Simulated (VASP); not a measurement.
# Au (Fm-3m) in VASP: single point with LDA

Aim: the single point of Au with LDA.

Everything below comes from runs of VASP 6.6.1. Logs are shortened: lines on timing, memory, paths and dates and some standing lists are left out, and cuts for length are marked.

### 1 The cell of the first run

Symmetry: Fm-3m, No. 225, cubic system. Conventional cell: a = 4.048 Å, b = 4.048 Å, c = 4.048 Å, α = 90.00°, β = 90.00°, γ = 90.00°. Au (site symmetry m-3m) has 12 Au at 2.86 Å within 3.8 Å.

### 2 Single point, LDA

Contents of INCAR:

```
SYSTEM = Au
  PREC = Accurate
  ENCUT = 500
  EDIFF = 1E-6
  ISMEAR = 0
  SIGMA = 0.1
  LREAL = .False.
  LASPH = .True.
  NELM = 120
  ALGO = Normal
  ISIF = 2
  LWAVE = .False.
  LCHARG = .False.
  NBANDS = 12
  GGA_COMPAT = .False.
```

Contents of KPOINTS:

```
regular mesh
0
Gamma
  18 18 18
  0 0 0
```

Contents of POSCAR:

```
Au
1.0
    0.0000000000      2.0241477187      2.0241477187
    2.0241477187      0.0000000000      2.0241477187
    2.0241477187      2.0241477187      0.0000000000
Au
1
Direct
    0.0000000000      0.0000000000      0.0000000000
```

Potentials or basis: VASP PAW LDA potentials, release 64 (Au).

The run is started by

```
cat potpaw_LDA.64/Au/POTCAR > POTCAR
mpirun -np 1 vasp_std > vasp.out
```

OUTCAR:

```text
SYSTEM = Au
   PREC = Accurate
   ENCUT = 500
   EDIFF = 1E-6
   ISMEAR = 0
   LREAL = .False.
   LASPH = .True.
   NELM = 120
   ISIF = 2

 ion  position               nearest neighbor table
   1  0.000  0.000  0.000-

  LATTYP: Found a face centered cubic cell.
 ALAT       =     4.0482954374

  Lattice vectors:

 A1 = (   0.0000000000,   2.0241477187,   2.0241477187)
 A2 = (   2.0241477187,   0.0000000000,   2.0241477187)
 A3 = (   2.0241477187,   2.0241477187,   0.0000000000)

Analysis of symmetry for initial positions (statically):
=====================================================================
 Subroutine PRICEL returns:
 Original cell was already a primitive cell.

 Routine SETGRP: Setting up the symmetry group for a
 face centered cubic supercell.

 Subroutine GETGRP returns: Found 48 space group operations
 (whereof 48 operations were pure point group operations)
 out of a pool of 48 trial point group operations.

The static configuration has the point symmetry O_h .

Analysis of symmetry for dynamics (positions and initial velocities):
=====================================================================
 Subroutine PRICEL returns:
 Original cell was already a primitive cell.

 Routine SETGRP: Setting up the symmetry group for a
 face centered cubic supercell.

 Subroutine GETGRP returns: Found 48 space group operations
 (whereof 48 operations were pure point group operations)
 out of a pool of 48 trial point group operations.

The dynamic configuration has the point symmetry O_h .

 Subroutine INISYM returns: Found 48 space group operations
 (whereof 48 operations are pure point group operations),
 and found     1 'primitive' translations

----------------------------------------------------------------------------------------

                                     Primitive cell

  volume of cell :      16.5866

  direct lattice vectors                    reciprocal lattice vectors
     0.000000000  2.024147719  2.024147719    -0.247017545  0.247017545  0.247017545
     2.024147719  0.000000000  2.024147719     0.247017545 -0.247017545  0.247017545
     2.024147719  2.024147719  0.000000000     0.247017545  0.247017545 -0.247017545

  length of vectors
     2.862577156  2.862577156  2.862577156     0.427846938  0.427846938  0.427846938

  position of ions in fractional coordinates (direct lattice)
     0.000000000  0.000000000  0.000000000

  ion indices of the primitive-cell ions
   primitive index   ion index
                 1           1

[... 83 lines left out ...]
   NUPDOWN=      -1.0000    fix difference up-down
   EMIN   =  10.00;   EMAX   =-10.00  energy-range for DOS
   EFERMI =   0.00;   METHOD = LEGACY
   ISMEAR =     0;   SIGMA  =   0.10  broadening in eV -4-tet -1-fermi 0-gaus
   EFERMI_NEDOS =   21; number of points for ismear=-14 and -15
   IALGO  =     38    algorithm
   IMIX   =      4    mixing-type and parameters
     AMIX     =   0.40;   BMIX     =  1.00
     AMIX_MAG =   1.60;   BMIX_MAG =  1.00
  volume/ion in A,a.u.               =      16.59       111.93
  Fermi-wavevector in a.u.,A,eV,Ry     =   1.427645  2.697858 27.730985  2.038170
  Thomas-Fermi vector in A             =   2.547792
   LORBIT       =      0    0 simple, 1 ext, 2 COOP (PROOUT), +10 PAW based schemes
   GGA     = CA    functional components
   LHFCALC =     F    Hartree Fock is set to
   AEXX    =    0.0000 exact exchange contribution
   IVDW    =     0    specifies the selected vdW correction
   LEPSILON=     F    determine dielectric tensor
   LRPA    =     F    only Hartree local field effects (RPA)
 non-spin polarized calculation
 Gauss-broadening in eV      SIGMA  =   0.10
  energy-cutoff  :      500.00
  volume of cell :       16.59
 maximum number of plane-waves:       444
 NGX is ok and might be reduce to    24

 number of electron      10.9999999 magnetization

 Free energy of the ion-electron system (eV)
  ---------------------------------------------------
  ext. energy  EPLUGINS =         0.00000000
  ---------------------------------------------------
  free energy    TOTEN  =        -4.44610214 eV

  energy without entropy =       -4.44464300  energy(sigma->0) =       -4.44537257

 E-fermi :   9.7299     XC(G=0): -13.1401

 val. band max:        9.7200486526   @ k =   0.5000   0.1667   0.0556
 cond. band min:       9.7438083037   @ k =   0.5000   0.2778   0.1111
 fundamental gap:      0.0237596510
 Fermi energy:         9.7299492605

 k-point     1 :       0.0000    0.0000    0.0000
  band No.  band energies     occupation
      1      -0.4542      2.00000
      2       4.8922      2.00000
      3       4.8922      2.00000
      4       4.8922      2.00000
      5       6.5060      2.00000
      6       6.5060      2.00000
      7      24.1951      0.00000
      8      28.3061      0.00000
      9      28.3061      0.00000
     10      28.3061      0.00000
     11      33.4232      0.00000
     12      38.3097      0.00000
[... 331 lines left out ...]
 k-point    24 :      -0.2222    0.0556    0.0000
  band No.  band energies     occupation
      1       1.3836      2.00000
      2       4.6036      2.00000
      3       5.2140      2.00000
      4       5.2547      2.00000
      5       6.3984      2.00000
      6       6.9085      2.00000
      7      21.4857      0.00000
      8      25.3888      0.00000
      9      28.4961      0.00000
     10      30.6899      0.00000
     11      31.4109      0.00000
     12      32.8198      0.00000

 [... further k-points ...]

------------------------ aborting loop because EDIFF is reached ----------------------------------------

  FORCE on cell =-STRESS in cart. coord.  units (eV):
  Direction    XX          YY          ZZ          XY          YZ          ZX
  --------------------------------------------------------------------------------------
  -------------------------------------------------------------------------------------
  Total        0.0545751      0.0545751      0.0545751      0.0000000      0.0000000      0.0000000
  in kB        5.2716728      5.2716728      5.2716728      0.0000000      0.0000000      0.0000000
  external PRESSURE =       5.2716728 kB  Pullay stress =       0.0000000 kB

 VOLUME and BASIS-vectors are now :
 -----------------------------------------------------------------------------
  energy-cutoff  :      500.00
  volume of cell :       16.59
      direct lattice vectors                 reciprocal lattice vectors
     0.000000000  2.024147719  2.024147719    -0.247017545  0.247017545  0.247017545
     2.024147719  0.000000000  2.024147719     0.247017545 -0.247017545  0.247017545
     2.024147719  2.024147719  0.000000000     0.247017545  0.247017545 -0.247017545

 POSITION                                       TOTAL-FORCE (eV/Angst)
 -----------------------------------------------------------------------------------
      0.00000      0.00000      0.00000         0.000000      0.000000      0.000000
 -----------------------------------------------------------------------------------
    total drift:                               -0.000000     -0.000000     -0.000000

  FREE ENERGIE OF THE ION-ELECTRON SYSTEM (eV)
  ---------------------------------------------------
  free  energy   TOTEN  =        -4.4461021431 eV

  energy  without entropy=       -4.4446430050  energy(sigma->0) =       -4.44537257
```

stdout:

```text
POSCAR found type information on POSCAR Au
 POSCAR found :  1 types and       1 ions
 scaLAPACK will be used
 LDA part: xc-table for (Slater(with rela. corr.)+CA(PZ))
 , standard interpolation
 POSCAR, INCAR and KPOINTS ok, starting setup
 FFT: planning ... GRIDC
 FFT: planning ... GRID_SOFT
 FFT: planning ... GRID
 WAVECAR not read
 entering main loop
```

Run time: 19 s. Hardware: 1 thread of Intel Xeon 8481C, shared host; peak memory 0.16 GiB.

What came out:

* Free energy: -4.4461 eV
* Pressure: 0.5 GPa
* Band gap on the k mesh: zero (an odd number of electrons rules out a gap without spin polarisation)

Levels at points of the mesh, in eV from the Fermi level:
```tsv
k point	band 2	band 3	band 4	band 5	band 6	band 7	band 8	band 9	band 10	band 11
(0.00, 0.00, 0.00)	-4.84	-4.84	-4.84	-3.22	-3.22	14.47	18.58	18.58	18.58	23.69
(0.50, 0.00, 0.00)	-4.87	-4.87	-1.96	-1.96	-1.11	3.22	13.93	17.24	17.24	25.36
(0.50, 0.50, 0.00)	-7.00	-2.00	-1.62	-1.62	0.91	5.99	10.02	10.02	17.57	20.26
```

Caveat: spin-orbit coupling is left out, which moves the levels of the heavy elements.

The gap in the log of VASP goes by the Fermi energy; the results here count the filled bands.